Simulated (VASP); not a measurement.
Set up this calculation in VASP 6.6.1, as the native input.

| Quantity | Value |
| --- | --- |
| Task | single point |
| Functional | HSE06 |
| Potentials or basis | VASP PAW PBE potentials, release 64 (Mg, I) |
| Cutoff | 520 eV |
| k mesh | 6 × 6 × 4 |
| Occupations | gaussian, width 0.01 eV |
| Spin | no spin polarisation |
| Dipole correction | no |
| Grid for exact exchange (PRECFOCK) | Normal |
| Further INCAR settings | ALGO = Normal; EDIFF = 1e-07; NBANDS = 15 |
| Share of exact exchange | 0.25 |
| Screening parameter | 0.2079 1/Å |

Crystal: MgI2.

```
CELL_PARAMETERS angstrom
4.39293 0.00000 0.00000
-2.19646 3.60025 0.00000
0.00000 0.00000 6.87333
ATOMIC_POSITIONS crystal
Mg 0.00000 0.00000 0.00000
I 0.33278 0.66556 0.23781
I 0.66722 0.33444 0.76219
```

This cell differs from its parent crystal: uniaxial x strain +5.7%.

The input as run:

POSCAR

```
MgI2
1.0
    4.3929270632      0.0000000000      0.0000000000
   -2.1964635316      3.6002521375      0.0000000000
    0.0000000000      0.0000000000      6.8733251562
Mg I
1 2
Direct
    0.0000000000      0.0000000000      0.0000000000
    0.3327795647      0.6655591294      0.2378096679
    0.6672204353      0.3344408706      0.7621903321
```

INCAR.step1

```
  PREC = Accurate
  ENCUT = 520
  EDIFF = 1E-5
  ISMEAR = 0
  SIGMA = 0.01
  LREAL = F
  LASPH = T
  NELM = 60
  ALGO = Normal
  ISIF = 2
  LWAVE = T
  LCHARG = F
  GGA = PE
  NBANDS = 15
  KPAR = 4
```

INCAR.step2

```
  PREC = Accurate
  ENCUT = 520
  EDIFF = 1E-7
  ISMEAR = 0
  SIGMA = 0.01
  LREAL = F
  LASPH = T
  NELM = 60
  ALGO = Normal
  ISIF = 2
  LWAVE = F
  LCHARG = F
  GGA = PE
  LHFCALC = T
  HFSCREEN = 0.2079
  PRECFOCK = Normal
  ISTART = 1
  NBANDS = 15
  KPAR = 4
```

KPOINTS

```
Automatic mesh
0
Gamma
  6 6 4
```

Potentials or basis: VASP PAW PBE potentials, release 64 (Mg, I).

Launch:

```sh
$ cat potpaw_PBE.64/Mg/POTCAR potpaw_PBE.64/I/POTCAR > POTCAR
$ cp INCAR.step1 INCAR
$ mpirun -np 4 vasp_std > vasp.out
$ cp INCAR.step2 INCAR
$ mpirun -np 4 vasp_std > vasp.out
```

It gave:

- Pressure: -0.8 GPa
- Largest force: 0.131 eV/Å
- Band gap on the k mesh: 4.11 eV (least direct gap 4.28 eV)

Caveat: the cell differs from its parent crystal (uniaxial x strain +5.7%); the PAW data sets were made with another functional, which shifts forces and pressure a little; spin-orbit coupling is left out, which moves the levels of the heavy elements; this functional lacks dispersion, which binds layers or chains, so the pressure and a relaxed spacing across them are unreliable.

It took 64 min on 4 MPI ranks on Intel(R) Xeon(R) Platinum 8175M CPU @ 2.50GHz (Skylake/Cascade Lake) (shared host), peak memory 0.45 GiB a rank.
